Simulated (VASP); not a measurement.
Runs of VASP 6.6.1 on Ga. The structure is that of space group Cmce (No. 64), or close to it. The cells are those of the table. 

```tsv
cell	gap on the mesh (eV)	pressure (GPa)	largest force (eV/Å)
a = 4.359, b = 4.359, c = 4.524 Å, angles 90.0, 90.0, 118.9°, 4 atoms	none	0.9	0.19
a = 4.537, b = 4.537, c = 4.524 Å, angles 90.0, 90.0, 118.9°, 4 atoms	none	-3.2	0.05
a = 4.493, b = 4.493, c = 4.524 Å, angles 90.0, 90.0, 118.9°, 4 atoms	none	(a)	0.07
a = 4.404, b = 4.404, c = 4.524 Å, angles 90.0, 90.0, 118.9°, 4 atoms	none	(b)	0.14
a = 4.448, b = 4.448, c = 4.524 Å, angles 90.0, 90.0, 118.9°, 4 atoms	none	-1.5	0.10
a = 4.626, b = 4.626, c = 4.524 Å, angles 90.0, 90.0, 118.9°, 4 atoms	none	-4.6	0.03
a = 4.270, b = 4.270, c = 4.524 Å, angles 90.0, 90.0, 118.9°, 4 atoms	none	4.0	0.29
```

Alike in all rows: task single point; level PBEsol; potentials or basis VASP PAW PBE potentials, release 64 (Ga_d); no spin polarisation; k mesh 6 × 6 × 5; cutoff (eV) 520; smearing fermi-dirac 0.05 eV.

Fill in the values left out.

(a) -2.4; (b) -0.4.

Caveats: the PAW data sets were made with another functional, which shifts forces and pressure a little; the cell stands under tension (at least some runs); the stress differs along the axes, from 1 to 7 GPa (at least some runs).

A k mesh can miss the band edges, and the runs leave out spin-orbit coupling on Ga.

A gap of «none» marks levels without a gap at the run's occupations.

Run times: 7 timed runs behind this (PBEsol single point; inputs of 4 atoms) took 40 to 70 s of wall time each (median 59 s), on one MPI rank of Intel Xeon 6975P-C (Granite Rapids). Launch command: `mpirun -np 1 vasp_std > vasp.out`. The hosts were shared, so the times are rough.
